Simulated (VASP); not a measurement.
Wanted: the native input for a VASP 6.6.1 run.

| Item | Value |
| --- | --- |
| Task | single point |
| Functional | PBE |
| Potentials or basis | VASP PAW PBE potentials, release 64 (Mo_sv, O, Se) |
| Cutoff | 520 eV |
| k mesh | 12 × 12 × 1 |
| Occupations | fermi-dirac, width 0.02 eV |
| Spin | no spin polarisation |
| Dipole correction | yes |
| Further INCAR settings | ALGO = Normal; EDIFF = 1e-06; NBANDS = 20 |

The structure of MoSeO lies in POSCAR:

```
MoSeO
1.0
    3.1033013019      0.0000000000      0.0000000000
   -1.5516506510      2.6875377630      0.0000000000
    0.0000000000      0.0000000000     29.7142257640
Mo O Se
1 1 1
Direct
    0.0000000000      0.0000000000      0.3116358869
    0.3333333333      0.6666666667      0.3464979301
    0.6666666667      0.3333333333      0.2505218624
```

These files were run (other wordings do the same):

INCAR

```
PREC     = Accurate       # precision mode
ENCUT    = 520            # plane-wave cutoff, eV
EDIFF    = 1E-6           # SCF threshold, eV
ISMEAR   = -1             # smearing method
SIGMA    = 0.02           # smearing width, eV
LREAL    = False          # projectors in reciprocal space
LASPH    = True           # aspherical terms in the spheres
NELM     = 80             # most SCF steps
ALGO     = Normal         # electronic algorithm
ISIF     = 2              # what is computed and relaxed
LWAVE    = False          # write WAVECAR
LCHARG   = False          # write CHGCAR
LDIPOL   = True         
IDIPOL   = 3            
DIPOL    = 0.5 0.5 0.303
GGA      = PE             # functional
NBANDS   = 20             # bands
```

KPOINTS

```
Automatic mesh
0
Gamma
  12 12 1
```

Potentials or basis: VASP PAW PBE potentials, release 64 (Mo_sv, O, Se).

The run is started by

```sh
$ cat potpaw_PBE.64/Mo_sv/POTCAR potpaw_PBE.64/O/POTCAR potpaw_PBE.64/Se/POTCAR > POTCAR
$ mpirun -np 1 vasp_std > vasp.out
```

Results of the run:

```yaml
Largest_force: 0.038 eV/Å
Band_gap_on_the_k_mesh: zero (bands 13 and 14 overlap by 0.02 eV)
```

It took 57 s on 1 thread of Intel(R) Xeon(R) 6975P-C (Granite Rapids) (shared host), peak memory 0.39 GiB.
